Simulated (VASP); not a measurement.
Set up this calculation in VASP 6.6.1, as the native input.

| Property | Result |
| --- | --- |
| Task | electric field gradients |
| Functional | LDA |
| Potentials or basis | VASP PAW LDA potentials, release 64 (Sr_sv, Ga_d, Sn_d, H) |
| Cutoff | 400 eV |
| k mesh | 7 × 7 × 5 |
| Occupations | fermi-dirac, width 0.03 eV |
| Spin | no spin polarisation |
| Dipole correction | no |
| Further INCAR settings | ALGO = Normal; EDIFF = 1e-08; NBANDS = 27 |

The structure of SrGaSnH lies in POSCAR:

```
SrGaSnH
1.0
    4.5418943610      0.0000000000      0.0000000000
   -2.2709471804      3.9333958978      0.0000000000
    0.0000000000      0.0000000000      5.2595130971
Sr Ga Sn H
1 1 1 1
Direct
    0.0000000000      0.0000000000      0.0000000000
    0.6666666667      0.3333333333      0.6006000000
    0.3333333333      0.6666666667      0.4521000000
    0.6666666667      0.3333333333      0.9366000000
```

The input as run:

INCAR

```
PREC = Accurate
ENCUT = 400
EDIFF = 1E-8
ISMEAR = -1
SIGMA = 0.03
LREAL = F
LASPH = T
NELM = 120
ALGO = Normal
ISIF = 2
LWAVE = F
LCHARG = F
GGA = CA
LEFG = T
NBANDS = 27
GGA_COMPAT = F
```

KPOINTS

```
Automatic mesh
0
Gamma
  7 7 5
```

Potentials or basis: VASP PAW LDA potentials, release 64 (Sr_sv, Ga_d, Sn_d, H).

The run is started by

```sh
$ cat potpaw_LDA.64/Sr_sv/POTCAR potpaw_LDA.64/Ga_d/POTCAR potpaw_LDA.64/Sn_d/POTCAR potpaw_LDA.64/H/POTCAR > POTCAR
$ mpirun -np 1 vasp_std > vasp.out
```

It gave:

| Quantity | Value |
| --- | --- |
| Pressure | -5.3 GPa |
| Largest force | 0.143 eV/Å |
| Band gap on the k mesh | 0.40 eV (least direct gap 0.42 eV) |
| Largest electric field gradient by atom | Sr +24.4; Ga +29.4; Sn -99.1; H +3.3 V/Å² |

Caveat: the cell stands under tension; without QUAD_EFG the Cq values of the log hold for a quadrupole moment of 1 mb, not for the nuclei; spin-orbit coupling is left out, which moves the levels of the heavy elements.

Wall time 66 s on 1 thread of Intel(R) Xeon(R) Processor (Emerald Rapids), with other jobs on the host, peak memory 0.2 GiB.
